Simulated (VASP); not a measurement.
# ScFeC6N6 (Fm-3m) in VASP: single point with PBE

Aim: the single point of ScFeC6N6 with PBE.

Program: VASP 6.6.1. These are calculated values, not measurements. Logs are shortened: lines on timing, memory, paths and dates and some standing lists are left out, and cuts for length are marked.

## 1. The cell of the first run

It takes space group Fm-3m (No. 225, cubic). The conventional cell has a = 10.516 Å, b = 10.516 Å, c = 10.516 Å, α = 90.00°, β = 90.00°, γ = 90.00°. Sc (site symmetry m-3m) has 6 N at 2.19 Å within 2.9 Å. Fe (site symmetry m-3m) has 6 C at 1.90 Å within 2.5 Å. C (site symmetry 4mm) has 1 N at 1.17 Å within 1.6 Å. N (site symmetry 4mm) has 1 C at 1.17 Å within 1.6 Å.

## 2. Single point, PBE, collinear spin, ferromagnetic start

Input file INCAR:

```
ALGO = Normal ; EDIFF = 1E-6
ENCUT = 600 ; GGA = PE
GGA_COMPAT = False ; ISIF = 2
ISMEAR = 0 ; ISPIN = 2
LASPH = True ; LCHARG = False
LMAXMIX = 4 ; LORBIT = 11
LREAL = False ; LWAVE = False
MAGMOM = 0 4 0 0 0 0 0 0 0 0 0 0 0 0 ; NBANDS = 54
NELM = 200 ; PREC = Accurate
SIGMA = 0.1
```

Input file KPOINTS:

```
k-points
0
Gamma
  4 4 4
```

Input file POSCAR:

```
ScFeC6N6
1.0
    0.0000000000      5.2582060347      5.2582060347
    5.2582060347      0.0000000000      5.2582060347
    5.2582060347      5.2582060347      0.0000000000
Sc Fe C N
1 1 6 6
Direct
    0.5000000000      0.5000000000      0.5000000000
    0.0000000000      0.0000000000      0.0000000000
    0.8195663751      0.1804336249      0.1804336249
    0.1804336249      0.8195663751      0.1804336249
    0.1804336249      0.1804336249      0.8195663751
    0.1804336249      0.8195663751      0.8195663751
    0.8195663751      0.1804336249      0.8195663751
    0.8195663751      0.8195663751      0.1804336249
    0.7083722996      0.2916277004      0.2916277004
    0.2916277004      0.7083722996      0.2916277004
    0.2916277004      0.2916277004      0.7083722996
    0.2916277004      0.7083722996      0.7083722996
    0.7083722996      0.2916277004      0.7083722996
    0.7083722996      0.7083722996      0.2916277004
```

Potentials or basis: VASP PAW PBE potentials, release 64 (Sc_sv, Fe, C, N).

The run is started by

```sh
> cat potpaw_PBE.64/Sc_sv/POTCAR potpaw_PBE.64/Fe/POTCAR potpaw_PBE.64/C/POTCAR potpaw_PBE.64/N/POTCAR > POTCAR
> mpirun -np 1 vasp_std > vasp.out
```

OUTCAR:

```text
EDIFF = 1E-6
   ENCUT = 600
   GGA = PE
   ISIF = 2
   ISMEAR = 0
   ISPIN = 2
   LASPH = True
   LORBIT = 11
   LREAL = False
   NELM = 200
   PREC = Accurate

 ion  position               nearest neighbor table
   1  0.500  0.500  0.500-   9 2.19  10 2.19  11 2.19  12 2.19  13 2.19  14 2.19
   2  0.000  0.000  0.000-   3 1.90   4 1.90   5 1.90   6 1.90   7 1.90   8 1.90
   3  0.820  0.180  0.180-   9 1.17   2 1.90
   4  0.180  0.820  0.180-  10 1.17   2 1.90
   5  0.180  0.180  0.820-  11 1.17   2 1.90
   6  0.180  0.820  0.820-  12 1.17   2 1.90
   7  0.820  0.180  0.820-  13 1.17   2 1.90
   8  0.820  0.820  0.180-  14 1.17   2 1.90
   9  0.708  0.292  0.292-   3 1.17   1 2.19
  10  0.292  0.708  0.292-   4 1.17   1 2.19
  11  0.292  0.292  0.708-   5 1.17   1 2.19
  12  0.292  0.708  0.708-   6 1.17   1 2.19
  13  0.708  0.292  0.708-   7 1.17   1 2.19
  14  0.708  0.708  0.292-   8 1.17   1 2.19

  LATTYP: Found a face centered cubic cell.
 ALAT       =    10.5164120694

  Lattice vectors:

 A1 = (   0.0000000000,   5.2582060347,   5.2582060347)
 A2 = (   5.2582060347,   0.0000000000,   5.2582060347)
 A3 = (   5.2582060347,   5.2582060347,   0.0000000000)

Analysis of symmetry for initial positions (statically):
=====================================================================
 Subroutine PRICEL returns:
 Original cell was already a primitive cell.

 Routine SETGRP: Setting up the symmetry group for a
 face centered cubic supercell.

 Subroutine GETGRP returns: Found 48 space group operations
 (whereof 48 operations were pure point group operations)
 out of a pool of 48 trial point group operations.

The static configuration has the point symmetry O_h .

Analysis of symmetry for dynamics (positions and initial velocities):
=====================================================================
 Subroutine PRICEL returns:
 Original cell was already a primitive cell.

 Routine SETGRP: Setting up the symmetry group for a
 face centered cubic supercell.

 Subroutine GETGRP returns: Found 48 space group operations
 (whereof 48 operations were pure point group operations)
 out of a pool of 48 trial point group operations.

The dynamic configuration has the point symmetry O_h .

Analysis of structural, dynamic, and magnetic symmetry:
=====================================================================
 Subroutine PRICEL returns:
 Original cell was already a primitive cell.

 Routine SETGRP: Setting up the symmetry group for a
 face centered cubic supercell.

 Subroutine GETGRP returns: Found 48 space group operations
 (whereof 48 operations were pure point group operations)
 out of a pool of 48 trial point group operations.

The overall configuration has the point symmetry O_h .

 Subroutine INISYM returns: Found 48 space group operations
 (whereof 48 operations are pure point group operations),
 and found     1 'primitive' translations

----------------------------------------------------------------------------------------

                                     Primitive cell

  volume of cell :     290.7654

  direct lattice vectors                    reciprocal lattice vectors
     0.000000000  5.258206035  5.258206035    -0.095089465  0.095089465  0.095089465
     5.258206035  0.000000000  5.258206035     0.095089465 -0.095089465  0.095089465
     5.258206035  5.258206035  0.000000000     0.095089465  0.095089465 -0.095089465

  length of vectors
     7.436226288  7.436226288  7.436226288     0.164699785  0.164699785  0.164699785

  position of ions in fractional coordinates (direct lattice)
     0.500000000  0.500000000  0.500000000
     0.000000000  0.000000000  0.000000000
     0.819566375  0.180433625  0.180433625
     0.180433625  0.819566375  0.180433625
     0.180433625  0.180433625  0.819566375
     0.180433625  0.819566375  0.819566375
[... 71 lines left out ...]
   PREC   = accura    normal or accurate (medium, high low for compatibility)
   ISTART =      0    job   : 0-new  1-cont  2-samecut
   ICHARG =      2    charge: 1-file 2-atom 10-const
   ISPIN  =      2    spin polarized calculation?
   LNONCOLLINEAR =      F non collinear calculations
   LSORBIT =      F    spin-orbit coupling
   LASPH  =      T    aspherical Exc in radial PAW
   ENCUT  =  600.0 eV  44.10 Ry    6.64 a.u.  14.85 14.85 14.85*2*pi/ulx,y,z
   NELM   =    200;   NELMIN=  2; NELMDL= -5     # of ELM steps
   EDIFF  = 0.1E-05   stopping-criterion for ELM
   LREAL  =      F    real-space projection
[... 7 lines left out ...]
   TEBEG  =    0.0;   TEEND  =   0.0 temperature during run
   PSTRESS=    0.0 pullay stress
   NELECT =      73.0000    total number of electrons
   NUPDOWN=      -1.0000    fix difference up-down
   EMIN   =  10.00;   EMAX   =-10.00  energy-range for DOS
   EFERMI =   0.00;   METHOD = LEGACY
   ISMEAR =     0;   SIGMA  =   0.10  broadening in eV -4-tet -1-fermi 0-gaus
   EFERMI_NEDOS =   21; number of points for ismear=-14 and -15
   IALGO  =     38    algorithm
   IMIX   =      4    mixing-type and parameters
     AMIX     =   0.40;   BMIX     =  1.00
     AMIX_MAG =   1.60;   BMIX_MAG =  1.00
  volume/ion in A,a.u.               =      20.77       140.16
  Fermi-wavevector in a.u.,A,eV,Ry     =   1.032765  1.951643 14.512023  1.066604
  Thomas-Fermi vector in A             =   2.166979
   LORBIT       =     11    0 simple, 1 ext, 2 COOP (PROOUT), +10 PAW based schemes
   GGA     = PE    functional components
   LHFCALC =     F    Hartree Fock is set to
   AEXX    =    0.0000 exact exchange contribution
   IVDW    =     0    specifies the selected vdW correction
   LEPSILON=     F    determine dielectric tensor
   LRPA    =     F    only Hartree local field effects (RPA)
 spin polarized calculation
 Gauss-broadening in eV      SIGMA  =   0.10
  energy-cutoff  :      600.00
  volume of cell :      290.77
 maximum number of plane-waves:      9756
   NGX = 29   NGY = 29   NGZ = 29

 number of electron      73.0000003 magnetization       1.0000168

 Free energy of the ion-electron system (eV)
  ---------------------------------------------------
  ext. energy  EPLUGINS =         0.00000000
  ---------------------------------------------------
  free energy    TOTEN  =      -120.13693414 eV

  energy without entropy =     -120.09378164  energy(sigma->0) =     -120.11535789

 E-fermi :  -2.5275     XC(G=0):  -6.7398

 val. band max:       -2.5436765664   @ k =   0.5000   0.0000   0.0000
 cond. band min:      -2.4900150148   @ k =   0.5000   0.2500   0.0000
 fundamental gap:      0.0536615516
 Fermi energy:        -2.5275023283

 spin component 1

 k-point     1 :       0.0000    0.0000    0.0000
  band No.  band energies     occupation
      1     -51.1063      1.00000
      2     -29.7075      1.00000
      3     -29.7075      1.00000
      4     -29.7075      1.00000
      5     -19.2407      1.00000
      6     -19.0274      1.00000
[... 397 lines left out ...]
     47       3.3269      0.00000
     48       3.3269      0.00000
 Fermi energy:        -2.5275023283

 spin component 2

 k-point     1 :       0.0000    0.0000    0.0000
  band No.  band energies     occupation
      1     -51.1176      1.00000
      2     -29.7192      1.00000
      3     -29.7192      1.00000
      4     -29.7192      1.00000
      5     -19.2068      1.00000
      6     -18.9925      1.00000
[... 397 lines left out ...]
     47       3.3379      0.00000
     48       3.3379      0.00000
 [bands above 48 left out]

------------------------ aborting loop because EDIFF is reached ----------------------------------------

  FORCE on cell =-STRESS in cart. coord.  units (eV):
  Direction    XX          YY          ZZ          XY          YZ          ZX
  --------------------------------------------------------------------------------------
  -------------------------------------------------------------------------------------
  Total        0.8476181      0.8476181      0.8476181      0.0000000     -0.0000000      0.0000000
  in kB        4.6705499      4.6705499      4.6705499      0.0000000     -0.0000000      0.0000000
  external PRESSURE =       4.6705499 kB  Pullay stress =       0.0000000 kB

 VOLUME and BASIS-vectors are now :
 -----------------------------------------------------------------------------
  energy-cutoff  :      600.00
  volume of cell :      290.77
      direct lattice vectors                 reciprocal lattice vectors
     0.000000000  5.258206035  5.258206035    -0.095089465  0.095089465  0.095089465
     5.258206035  0.000000000  5.258206035     0.095089465 -0.095089465  0.095089465
     5.258206035  5.258206035  0.000000000     0.095089465  0.095089465 -0.095089465

 POSITION                                       TOTAL-FORCE (eV/Angst)
 -----------------------------------------------------------------------------------
      5.25821      5.25821      5.25821         0.000000      0.000000     -0.000000
      0.00000      0.00000      0.00000         0.000000      0.000000     -0.000000
      1.89751      5.25821      5.25821        -0.348658      0.000000     -0.000000
      5.25821      1.89751      5.25821         0.000000     -0.348658     -0.000000
      5.25821      5.25821      1.89751         0.000000      0.000000     -0.348658
      8.61890      5.25821      5.25821         0.348658      0.000000     -0.000000
      5.25821      8.61890      5.25821         0.000000      0.348658     -0.000000
      5.25821      5.25821      8.61890         0.000000      0.000000      0.348658
      3.06688      5.25821      5.25821         0.328860      0.000000     -0.000000
      5.25821      3.06688      5.25821         0.000000      0.328860     -0.000000
      5.25821      5.25821      3.06688         0.000000      0.000000      0.328860
      7.44954      5.25821      5.25821        -0.328860      0.000000     -0.000000
      5.25821      7.44954      5.25821         0.000000     -0.328860     -0.000000
      5.25821      5.25821      7.44954         0.000000      0.000000     -0.328860
 -----------------------------------------------------------------------------------
    total drift:                               -0.000000     -0.000000      0.000000

  FREE ENERGIE OF THE ION-ELECTRON SYSTEM (eV)
  ---------------------------------------------------
  free  energy   TOTEN  =      -120.1369341404 eV

  energy  without entropy=     -120.0937816361  energy(sigma->0) =     -120.11535789

 total charge

# of ion       s       p       d       tot
------------------------------------------
    1        2.197   6.239   0.844   9.279
    2        0.549   1.062   6.387   7.997
    3        0.953   1.628   0.000   2.581
    4        0.953   1.628   0.000   2.581
    5        0.953   1.628   0.000   2.581
    6        0.953   1.628   0.000   2.581
    7        0.953   1.628   0.000   2.581
    8        0.953   1.628   0.000   2.581
    9        1.304   2.592   0.000   3.896
   10        1.304   2.592   0.000   3.896
   11        1.304   2.592   0.000   3.896
   12        1.304   2.592   0.000   3.896
   13        1.304   2.592   0.000   3.896
   14        1.304   2.592   0.000   3.896
--------------------------------------------------
tot         16.289  32.623   7.230  56.142

 magnetization (x)

# of ion       s       p       d       tot
------------------------------------------
    1       -0.001  -0.001  -0.013  -0.014
    2        0.005   0.010   0.890   0.904
    3       -0.004  -0.014   0.000  -0.018
    4       -0.004  -0.014   0.000  -0.018
    5       -0.004  -0.014   0.000  -0.018
    6       -0.004  -0.014   0.000  -0.018
    7       -0.004  -0.014   0.000  -0.018
    8       -0.004  -0.014   0.000  -0.018
    9        0.001   0.028   0.000   0.029
   10        0.001   0.028   0.000   0.029
   11        0.001   0.028   0.000   0.029
   12        0.001   0.028   0.000   0.029
   13        0.001   0.028   0.000   0.029
   14        0.001   0.028   0.000   0.029
--------------------------------------------------
tot         -0.018   0.096   0.877   0.955
```

Wall time 8.4 min (1 thread of Intel Xeon Platinum 8488C (Sapphire Rapids), shared host); peak memory 0.8 GiB.

What came out:

- Free energy: -120.1369 eV
- Pressure: 0.5 GPa
- Largest force: 0.349 eV/Å
- Band gap on the k mesh: zero (filled and empty bands overlap)
- Net moment: 1.00 μB per cell
- Site moments: Sc -0.01; Fe +0.90; C -0.02; N +0.03 μB
- Valence electrons inside the program's atomic spheres: Sc 9.28; Fe 8.00; C 2.58; N 3.90

Forces on the atoms (eV/Å):
```
Sc   0.000  0.000  0.000
Fe   0.000  0.000  0.000
C   -0.349  0.000  0.000
C    0.000 -0.349  0.000
C    0.000  0.000 -0.349
C    0.349  0.000  0.000
C    0.000  0.349  0.000
C    0.000  0.000  0.349
N    0.329  0.000  0.000
N    0.000  0.329  0.000
N    0.000  0.000  0.329
N   -0.329  0.000  0.000
N    0.000 -0.329  0.000
N    0.000  0.000 -0.329
```

Caveat: a cell with one magnetic atom can't hold antiferromagnetic order, which such compounds often take.
